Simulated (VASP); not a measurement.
**NaTi4Pd: single point with PBE**

Crystal: NaTi4Pd.

```xyz
6
Lattice="0.0000 3.7855 3.7855 3.7855 0.0000 3.7855 3.7855 3.7855 0.0000" Properties=species:S:1:pos:R:3 pbc="T T T"
Na    3.7855    3.7855    3.7855
Ti    0.9299    2.8556    2.8556
Ti    0.9299    0.9299    0.9299
Ti    2.8556    0.9299    2.8556
Ti    2.8556    2.8556    0.9299
Pd    5.6783    5.6783    5.6783
```

The cell was generated, and may not be a known phase.

```yaml
Program: VASP 6.6.1
Task: single point
Functional: PBE
Potentials_or_basis: VASP PAW PBE potentials, release 64 (Na_pv, Ti_sv, Pd)
Cutoff: 520 eV
k_mesh: 8 × 8 × 8
Occupations: gaussian, width 0.1 eV
Spin: no spin polarisation
Dipole_correction: no
Further_INCAR_settings: ALGO = Normal; EDIFF = 1e-06; NBANDS = 42
```

```json
{"Pressure": "-0.2 GPa", "Largest force": "0.006 eV/Å", "Band gap on the k mesh": "zero (an odd number of electrons rules out a gap without spin polarisation)"}
```

Forces on the atoms (eV/Å):
```
Na   0.000  0.000  0.000
Ti   0.004 -0.004 -0.004
Ti   0.004  0.004  0.004
Ti  -0.004  0.004 -0.004
Ti  -0.004 -0.004  0.004
Pd   0.000  0.000  0.000
```

Levels at points of the mesh, in eV from the Fermi level:
```tsv
k point	band 30	band 31	band 32	band 33	band 34	band 35
(0.00, 0.00, 0.00)	-0.75	-0.75	-0.75	-0.20	-0.20	2.62
(0.50, 0.00, 0.00)	-0.60	-0.08	-0.08	0.24	0.24	0.26
(0.50, 0.50, 0.00)	-0.73	-0.15	-0.15	-0.11	0.04	0.71
```

Run time: 3.2 min on 1 thread of Intel(R) Xeon(R) Platinum 8259CL CPU @ 2.50GHz (Skylake/Cascade Lake), on a shared host, peak memory 0.3 GiB.
